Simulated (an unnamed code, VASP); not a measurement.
## One calculation of KF, two programs

```xyz
2
Lattice="3.1789 0.0000 0.0000 0.0000 3.1789 0.0000 0.0000 0.0000 3.1789" Properties=species:S:1:pos:R:3 pbc="T T T"
K     0.0000    0.0000    0.0000
F     1.5894    1.5894    1.5894
```

Alike in both runs: task single point; functional PBE-based screened hybrid with a share of 0.3 of exact exchange and HFSCREEN = 0.2078; k mesh 4 × 4 × 4; no spin polarisation.

|  | VASP | unnamed code |
| --- | --- | --- |
| version | VASP 6.6.1 | unnamed code |
| potentials or method | VASP PAW PBE potentials, release 64 (K_sv, F) | plane waves |
| plane-wave cutoff (eV) | 520 | 420 |
| occupations | gaussian, width 0.01 eV | fixed |
| valence electrons in the cell | 16 | 16 |

The unnamed code gave:

| Property | Result |
| --- | --- |
| gap on the k mesh at the Fermi level (eV) | 9.35 |
| pressure (GPa) | 1.3 |

Q: Estimate VASP's values.

A: gap on the k mesh at the Fermi level (eV): 9.33; pressure (GPa): 1.5.

VASP's potentials were made for PBE, not for PBE-based screened hybrid. The unnamed code's warnings: stress exchange threshold loose, stress scf threshold loose.

The k mesh is coarse, so the values compare programs but aren't converged.

Run times:

|  | VASP | unnamed code |
| --- | --- | --- |
| wall time | not given | 2.5 s |
| run on | 1 core | 4 threads |
| processor | AMD EPYC 7R13 (Zen 3) | not recorded |
| launch command | `mpirun -np 1 vasp_std > vasp.out` | `dft run input.yaml --threads 4 --pin off --max-ram 3686MiB --backend cpu --events-out ev --progress --plain --runs-dir out` |

Each time is that of a single run on a shared host, so it is rough. A time includes anything else that the run computed. The unnamed code was a development build. These times show the scale of the cost.
